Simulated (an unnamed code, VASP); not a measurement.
Na3TlCl4 in VASP and in the unnamed code

```
CELL_PARAMETERS angstrom
6.05017 -0.00117 -0.00057
-0.00114 6.04748 0.00158
-3.02510 -3.02158 5.88914
ATOMIC_POSITIONS crystal
Na 0.00199 0.99981 0.99995
Na 0.75007 0.25006 0.50044
Na 0.25000 0.75065 0.50020
Tl 0.50123 0.50045 0.00020
Cl 0.76733 0.76865 0.53742
Cl 0.23003 0.23071 0.46254
Cl 0.49835 0.00016 0.99961
Cl 0.00100 0.49950 0.99964
```

Change from the starting cell: cell x1, atoms moved at random (sigma 0.05 Å) and cell strained at random (1.5 %), then relaxed without symmetry.

Alike in both runs: functional PBE; k mesh 4 × 4 × 4; occupations gaussian, width 0.1 eV; no spin polarisation.

The unnamed code relaxed the structure, and its values are those at the end. VASP's run is a single point on that final structure, the one shown.

```csv
,VASP,unnamed code
version,VASP 6.6.1,unnamed code
potentials or method,"VASP PAW PBE potentials, release 64 (Na_pv, Tl_d, Cl)","scalar-relativistic, plane waves, PAW"
plane-wave cutoff (eV),520,420
valence electrons in the cell,62,68
```

|  | VASP | unnamed code | unnamed code less VASP |
| --- | --- | --- | --- |
| gap on the k mesh at the Fermi level (eV) | 3.18 | 3.17 | -0.009 |
| least direct gap on the mesh (eV) | 3.25 | 3.24 | -0.012 |
| pressure (GPa) | 0.0 | 0.0 | +0.05 |

VASP's potentials hold 62 valence electrons a cell and the unnamed code's 68, so a difference there can come from the potentials and not from the codes.

Neither program's run includes spin-orbit coupling.

Time and hardware:

- unnamed code: 40 s of wall time on 4 threads of an Intel Xeon Platinum 8259CL (Skylake/Cascade Lake), started by `dft run input.yaml --threads 4 --pin off --max-ram 8192MiB --backend cpu --events-out ev --progress --plain --runs-dir out`.

Each run was timed once on a host shared with other jobs, which can slow it. The unnamed code's time covers its whole relaxation, of 5 steps. The unnamed code was a development build. These times show the scale of the cost.
